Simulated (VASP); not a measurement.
Set up this calculation in VASP 6.6.1, as the native input.

```
Task                   : single point
Functional             : PBEsol
Potentials or basis    : VASP PAW PBE potentials, release 64 (H)
Cutoff                 : 500 eV
k mesh                 : 9 × 9 × 9
Occupations            : fermi-dirac, width 0.1 eV
Spin                   : no spin polarisation
Dipole correction      : no
Further INCAR settings : ALGO = Normal; EDIFF = 1e-06; NBANDS = 6
```

The structure of H lies in POSCAR:

```
H
1.0
    3.3724360000      0.0000000000      0.0000000000
    0.0000000000      3.3724360000      0.0000000000
    0.0000000000      0.0000000000      3.4101120000
H
1
Direct
    0.0000000000      0.0000000000      0.0000000000
```

These files were run (other wordings do the same):

INCAR

```
ALGO = Normal
EDIFF = 1E-6
ENCUT = 500
GGA = PS
GGA_COMPAT = False
ISIF = 2
ISMEAR = -1
LASPH = True
LCHARG = False
LREAL = False
LWAVE = False
NBANDS = 6
NELM = 120
PREC = Accurate
SIGMA = 0.1
```

KPOINTS

```
k-points
0
Gamma
  9 9 9
```

Potentials or basis: VASP PAW PBE potentials, release 64 (H).

Run with:

```sh
$ cat potpaw_PBE.64/H/POTCAR > POTCAR
$ mpirun -np 1 vasp_std > vasp.out
```

Results of the run:

| Quantity | Value |
| --- | --- |
| Pressure | -2.1 GPa |
| Band gap on the k mesh | zero (an odd number of electrons rules out a gap without spin polarisation) |

Caveat: the nearest neighbours stand farther apart than a usual bond; the PAW data sets were made with another functional, which shifts forces and pressure a little; an odd number of electrons without spin polarisation forces a metal; a magnetic or distorted state may lie lower.

Run time: 8.1 s on 1 thread of Intel(R) Xeon(R) Processor (Emerald Rapids) (shared host), peak memory 0.15 GiB.
